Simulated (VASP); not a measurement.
A run of VASP 6.6.1 is set up as follows.

Contents of INCAR:

```
SYSTEM = ZnH2O
PREC = Accurate ; ENCUT = 520
EDIFF = 1E-6 ; ISMEAR = 0
SIGMA = 0.05 ; LREAL = Auto
LASPH = .True. ; NELM = 100
ALGO = Normal ; ISIF = 2
LWAVE = .False. ; LCHARG = .False.
GGA = PE ; NBANDS = 150
LUSENCCL = .False.
```

The input KPOINTS:

```
regular mesh
0
Gamma
  1 1 4
  0 0 0
```

File POSCAR:

```
ZnH2O
1.0
   17.0000000000      0.0000000000      0.0000000000
    0.0000000000     16.7000000000      0.0000000000
    0.0000000000      0.0000000000      7.9997835741
Zn O H
12 12 24
Direct
    0.5715410681      0.5488906881      0.0000000000
    0.4606253580      0.3533279356      0.3333333333
    0.3497096480      0.5488906881      0.6666666667
    0.5715410681      0.3533279356      0.0000000000
    0.4606253580      0.5488906881      0.3333333333
    0.6824567782      0.5488906881      0.6666666667
    0.4051675030      0.4511093119      0.0000000000
    0.6269989231      0.4511093119      0.3333333333
    0.5160832131      0.6466720644      0.6666666667
    0.4051675030      0.6466720644      0.0000000000
    0.6269989231      0.6466720644      0.3333333333
    0.5160832131      0.4511093119      0.6666666667
    0.6269989231      0.6466720644      0.0833333333
    0.5160832131      0.4511093119      0.4166666667
    0.4051675030      0.6466720644      0.7500000000
    0.6269989231      0.4511093119      0.0833333333
    0.5160832131      0.6466720644      0.4166666667
    0.4051675030      0.4511093119      0.7500000000
    0.4606253580      0.5488906881      0.0833333333
    0.6824567782      0.5488906881      0.4166666667
    0.5715410681      0.3533279356      0.7500000000
    0.4606253580      0.3533279356      0.0833333333
    0.3497096480      0.5488906881      0.4166666667
    0.5715410681      0.5488906881      0.7500000000
    0.5036063585      0.2775453188      0.3979184139
    0.3746633572      0.3533279356      0.3979184139
    0.2637476471      0.5488906881      0.7312517472
    0.6001011358      0.6940973149      0.0429155732
    0.6807944979      0.6466720644      0.0429155732
    0.3782697156      0.6940973149      0.7095822399
    0.6145220685      0.2775453188      0.0645850806
    0.7254377786      0.4731080714      0.7312517472
    0.7254377786      0.6246733049      0.7312517472
    0.6807944979      0.4511093119      0.0429155732
    0.4891854257      0.6940973149      0.3762489066
    0.3782697156      0.4036840613      0.7095822399
    0.3192055021      0.4511093119      0.0645850806
    0.6699799236      0.3753266951      0.3979184139
    0.5590642135      0.7224546812      0.7312517472
    0.7362523529      0.5488906881      0.3762489066
    0.6253366428      0.3533279356      0.7095822399
    0.5446432807      0.3059026851      0.7095822399
    0.3192055021      0.6466720644      0.0645850806
    0.4481485034      0.7224546812      0.0645850806
    0.6699799236      0.7224546812      0.3979184139
    0.4337275707      0.3059026851      0.0429155732
    0.3228118606      0.5963159387      0.3762489066
    0.3228118606      0.5014654376      0.3762489066
```

Potentials or basis: VASP PAW PBE potentials, release 64 (Zn, O, H).

Command:

```sh
$ cat potpaw_PBE.64/Zn/POTCAR potpaw_PBE.64/O/POTCAR potpaw_PBE.64/H/POTCAR > POTCAR
$ mpirun -np 1 vasp_std > vasp.out
```

Task: Predict the band gap on the k mesh.

Result: 1.18 eV.

Task: Predict the largest force.

Result: 2.541 eV/Å.

Forces in eV/Å, atoms in the order of the input:
```
Zn  -1.243 -0.540 -1.165
Zn  -0.394 -1.024  1.168
Zn  -1.677  0.182  1.895
Zn   0.685 -1.548  1.895
Zn   1.094 -0.814 -1.164
Zn   1.090  0.167  1.168
Zn  -1.441  0.494  1.132
Zn   0.299 -1.496  1.132
Zn   1.154  1.002  1.131
Zn  -0.686  0.855  1.169
Zn   1.005  1.362  1.895
Zn   0.163  1.351 -1.165
O    0.099 -0.473 -0.367
O   -0.110  1.785  0.116
O    0.136 -0.648 -1.239
O   -0.463  1.169 -0.525
O   -0.781 -0.982 -0.524
O    1.234 -0.178 -0.525
O    1.589 -0.803  0.116
O   -0.629  0.200 -1.241
O   -0.464  0.150 -0.366
O    0.487  0.445 -1.239
O    0.357  0.321 -0.365
O   -1.495 -0.983  0.117
H    0.702 -0.475  0.322
H   -1.011  0.716  0.273
H   -0.278 -0.042 -0.226
H   -0.551  0.876 -0.611
H    0.726  0.327 -0.718
H   -0.151  0.202  0.150
H    0.173 -0.217 -0.226
H   -0.118 -1.231  0.272
H    0.058  0.848  0.322
H    0.421 -0.194 -0.369
H   -0.040  0.461 -0.368
H   -0.378 -0.266 -0.369
H   -0.352 -0.045  0.163
H    0.213 -0.280  0.162
H    0.134  0.327  0.163
H    0.253  0.030  0.150
H    1.038  0.042 -0.612
H   -0.078 -0.791 -0.716
H   -0.767 -0.372  0.323
H    1.122  0.516  0.272
H    0.100  0.260 -0.226
H   -0.098 -0.232  0.150
H   -0.644  0.465 -0.717
H   -0.480 -0.920 -0.612
```

Time and hardware: the PBE single point behind this (48 atoms in its input) took 4.2 min (wall time) on one NVIDIA H100 GPU, with one MPI rank of AMD EPYC 7R13 (Zen 3). The host and GPU were shared with other jobs, which can slow a run.
